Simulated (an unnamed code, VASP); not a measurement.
## LiH2 in VASP and in the unnamed code

INCAR

```
ALGO = Normal
EDIFF = 1E-6
EDIFFG = -0.04
ENCUT = 600
GGA = PE
IBRION = 2
ISIF = 3
ISMEAR = 0
LASPH = T
LCHARG = F
LREAL = F
LWAVE = F
NELM = 100
NSW = 90
PREC = Accurate
SIGMA = 0.1
```

File KPOINTS:

```
k-points
0
Gamma
  6 6 6
```

Contents of POSCAR:

```
LiH2
1.0
    2.8974336710      0.0000000000      0.0000000000
   -1.4487168355      2.5092511649      0.0000000000
    0.0000000000      0.0000000000      3.1284582827
Li H
1 2
Direct
    0.0000000000      0.0000000000      0.0000000000
    0.3333333333      0.6666666667      0.5000000000
    0.6666666667      0.3333333333      0.5000000000
```

Input for the unnamed code:

```yaml
crystal:
  lattice:
    - [2.897433671, 0.0, 0.0]
    - [-1.4487168355, 2.5092511649, 0.0]
    - [0.0, 0.0, 3.1284582827]
  atoms:
    - { symbol: Li, position: [0.0, 0.0, 0.0] }
    - { symbol: H, position: [0.3333333333, 0.6666666667, 0.5] }
    - { symbol: H, position: [0.6666666667, 0.3333333333, 0.5] }
basis:
  ecutwfc: 420
kpoints:
  mp_grid: { grid: [6, 6, 6] }
hamiltonian:
  xc: pbe
scf:
  occupations: { method: gaussian, width: 0.1 }
  lower_state_search: "off"
output:
  forces: true
  stress: true
  eigenvalues: true
relax:
  adjacent_minimum: "off"
  f_tol: 0.04
  max_steps: 70
  cell: { stress_tol: 0.4 }
```

Alike in both runs: task relaxation of cell and atoms; functional PBE; k mesh 6 × 6 × 6; occupations gaussian, width 0.1 eV; no spin polarisation.

|  | VASP | unnamed code |
| --- | --- | --- |
| version | VASP 6.6.1 | unnamed code |
| potentials or method | VASP PAW PBE potentials, release 64 (Li_sv, H), cutoff 600 eV | scalar-relativistic, plane waves, PAW |
| valence electrons in the cell | 5 | 5 |

```csv
,VASP,unnamed code,unnamed code less VASP
"gap on the k mesh at the Fermi level, each at its own relaxed structure (eV)",none,none,-
relaxed volume (Å³/atom),6.16,6.06,-0.101
relaxed cell length with the largest relative difference (Å),2.459,2.442,-0.0161
```

A gap of «none» marks a metal or a gap that the smearing closes.

The k mesh is coarse, so the values compare programs but aren't converged. Noted on VASP's run: the cutoff is short for stress, so the pressure is rough; the volume moved by over 15 %.

Time and hardware:

- unnamed code: 4.3 s of wall time on 1 thread of an Intel Xeon Platinum 8375C (Ice Lake), started by `dft run input.yaml --threads 1 --pin off --max-ram 2560MiB --backend cpu --events-out ev --progress --plain --runs-dir out`.

Each time is that of a single run on a host shared with other jobs, which can slow it. The unnamed code's time covers its whole relaxation, of 9 steps. The unnamed code was a development build. These times show the scale of the cost.
